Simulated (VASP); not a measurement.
Write the native input for VASP 6.6.1 that does the following.

- Task: single point
- Functional: PBE
- Dispersion: D3(BJ)
- Potentials or basis: VASP PAW PBE potentials, release 64 (Cs_sv, H, S)
- Cutoff: 520 eV
- k mesh: 1 × 1 × 1
- Occupations: fermi-dirac, width 0.05 eV
- Spin: no spin polarisation
- Dipole correction: no
- Further INCAR settings: LREAL = Auto; ALGO = Normal; EDIFF = 1e-06; NBANDS = 82

The structure of CsHS lies in POSCAR:

```
CsHS
1.0
    8.3099230000      0.0000000000      0.0000000000
    0.0000000000      8.3099230000      0.0000000000
    0.0000000000      0.0000000000      9.1628880000
Cs H S
8 8 8
Direct
    0.4463218251     -0.0143202290      0.2899085965
   -0.0430449235      0.0460293074      0.2447263352
    0.0385683477     -0.0236584623      0.7704448641
   -0.0196512050      0.4860213506      0.2305059278
    0.0322867011      0.5257088423      0.7524701819
    0.5275500146      0.4988734553      0.7560280121
    0.5091864269      0.4930009580      0.1918281660
    0.4641799930     -0.0098677208      0.7339279930
    0.1975830582      0.2522165368     -0.0618363992
    0.4063575559      0.7030029039      0.5013375696
    0.2526256862      0.7209332746      0.1742027186
    0.2976561877      0.3367780905      0.4061492403
    0.7074433782      0.5645419338      0.5126986164
    0.7289838907      0.2501587560     -0.2118218623
    0.6315702324      0.2476316568      0.5354861917
    0.6890436891      0.7916559516      0.0900698557
    0.7499106791      0.1846106155     -0.0770281160
    0.3053096882      0.2756704244      0.0405767265
    0.3276925671      0.2378000374      0.5144338772
    0.7790084216      0.3026742847      0.5054301657
    0.2597617331      0.7627146485      0.5358572537
    0.6923770533      0.7252173095      0.5276720615
    0.8346888413      0.7692249375      0.0475177695
    0.2389913842      0.7388877129      0.0322496575
```

These files were run (other wordings do the same):

INCAR

```
PREC = Accurate ; ENCUT = 520
EDIFF = 1E-6 ; ISMEAR = -1
SIGMA = 0.05 ; LREAL = Auto
LASPH = True ; NELM = 100
ALGO = Normal ; ISIF = 2
LWAVE = False ; LCHARG = False
GGA = PE ; IVDW = 12
NBANDS = 82
```

KPOINTS

```
Automatic mesh
0
Gamma
  1 1 1
```

Potentials or basis: VASP PAW PBE potentials, release 64 (Cs_sv, H, S).

The run is started by

```console
$ cat potpaw_PBE.64/Cs_sv/POTCAR potpaw_PBE.64/H/POTCAR potpaw_PBE.64/S/POTCAR > POTCAR
$ mpirun -np 1 vasp_gam > vasp.out
```

Results of the run:

```json
{
  "Pressure": "3.2 GPa",
  "Largest force": "1.813 eV/Å",
  "Dispersion energy per atom": "-0.165 eV"
}
```

Caveat: the k points lie up to 0.76 Å⁻¹ apart; forces of over 1 eV/Å act on the atoms, so gaps and moduli don't describe the material at rest.

Wall time 2.1 min on 1 thread of Intel(R) Xeon(R) Platinum 8259CL CPU @ 2.50GHz (Skylake/Cascade Lake) (shared host), peak memory 0.56 GiB.
